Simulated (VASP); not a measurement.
Write the native input for VASP 6.6.1 that does the following.

| Property | Result |
| --- | --- |
| Task | relaxation of cell and atoms |
| Functional | PBE |
| Potentials or basis | VASP PAW PBE potentials, release 64 (Al, B_h, N_h) |
| Cutoff | 1330 eV |
| k mesh | 6 × 6 × 1 |
| Occupations | gaussian, width 0.1 eV |
| Spin | no spin polarisation |
| Dipole correction | no |
| Further INCAR settings | ALGO = Normal; EDIFF = 1e-07; IBRION = 2; EDIFFG = -0.04; NSW = 90; ISIF = 3 |

The structure of AlB2N3 lies in POSCAR:

```
AlB2N3
1.0
    2.5910515900      0.0000000000      0.0000000000
   -1.2955258000      2.2439165000      0.0000000000
    0.0000000000      0.0000000000     21.2967081200
Al B N
2 4 6
Direct
    0.0000000000      0.0000000000      0.2500000000
    0.0000000000      0.0000000000      0.7500000000
    0.0000000000      0.0000000000      0.9166666700
    0.0000000000      0.0000000000      0.5833333300
    0.0000000000      0.0000000000      0.0833333300
    0.0000000000      0.0000000000      0.4166666700
    0.6666666700      0.3333333300      0.7500000000
    0.6666666700      0.3333333300      0.0833333300
    0.6666666700      0.3333333300      0.4166666700
    0.3333333300      0.6666666700      0.9166666700
    0.3333333300      0.6666666700      0.2500000000
    0.3333333300      0.6666666700      0.5833333300
```

One way to write it, as run:

INCAR

```
PREC = Accurate ; ENCUT = 1330
EDIFF = 1E-7 ; ISMEAR = 0
SIGMA = 0.1 ; LREAL = F
LASPH = T ; NELM = 120
ALGO = Normal ; ISIF = 3
LWAVE = F ; LCHARG = F
GGA = PE ; IBRION = 2
NSW = 90 ; EDIFFG = -0.04
GGA_COMPAT = F ; NELMIN = 4
```

KPOINTS

```
regular mesh
0
Gamma
  6 6 1
```

Potentials or basis: VASP PAW PBE potentials, release 64 (Al, B_h, N_h).

Command:

```console
$ cat potpaw_PBE.64/Al/POTCAR potpaw_PBE.64/B_h/POTCAR potpaw_PBE.64/N_h/POTCAR > POTCAR
$ mpirun -np 1 vasp_std > vasp.out
```

Results of the run:

- Relaxed volume: 13.24 Å³/atom
- Relaxed cell: a = 2.770 Å, b = 2.770 Å, c = 23.915 Å, α = 90.00°, β = 90.00°, γ = 120.00°
- Space group after relaxing (to 0.1 Å): P6_3/mmc (No. 194)
- Energy gained by relaxing: 288.7 meV/atom
- Ionic steps: 11
- Pressure after relaxing: 0.1 GPa
- Band gap on the k mesh: 2.83 eV

Caveat: the k points lie up to 0.44 Å⁻¹ apart in the final cell; the volume moved by over 15 % at a fixed basis, so the end points are rough.

Wall time 11 min on 1 thread of Intel(R) Xeon(R) 6975P-C (Granite Rapids) (shared host), peak memory 0.68 GiB.
